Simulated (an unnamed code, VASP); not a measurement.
## One calculation of Gd, two programs

```xyz
2
Lattice="3.4842 0.0000 0.0000 -1.7421 3.0174 0.0000 0.0000 0.0000 5.5867" Properties=species:S:1:pos:R:3 pbc="T T T"
Gd    0.0000    2.0116    1.3967
Gd    1.7421    1.0058    4.1900
```

Alike in both runs: task single point; functional LDA; k mesh 10 × 10 × 6; occupations gaussian, width 0.3 eV; collinear spin.

|  | VASP | unnamed code |
| --- | --- | --- |
| version | VASP 6.6.1 | unnamed code |
| potentials or method | VASP PAW PBE potentials, release 64 (Gd) | plane waves (420 eV) with PAW, scalar-relativistic |
| plane-wave cutoff (eV) | 520 | 420 |
| valence electrons in the cell | 36 | 36 |

```csv
,VASP,unnamed code,unnamed code less VASP
pressure (GPa),0.2,0.2,-0.05
"traceless stress, the component that is largest in VASP (GPa)",-0.12,-0.08,+0.039
net moment per atom (μB),7.27,7.36,+0.096
size of the moment on the site where the two differ most (μB),6.85,7.17,+0.313
```

VASP's potentials were made for PBE, not for LDA, and the unnamed code warns of the same on its side. LDA's correlation is that of Perdew and Zunger in VASP and of Perdew and Wang (1992) in the unnamed code. Site moments also hang on the region over which each program counts them.

Neither program's run includes spin-orbit coupling.

Cost of the runs:

- unnamed code: 10 s of wall time on 2 threads of an Arm Neoverse V1, started by `dft run input.yaml --threads 2 --pin off --max-ram 5120MiB --backend cpu --events-out ev --progress --plain --runs-dir out`.

Each time is that of a single run on a shared host, so it is rough. A time includes anything else that the run computed. The unnamed code was a development build. These times show the scale of the cost.
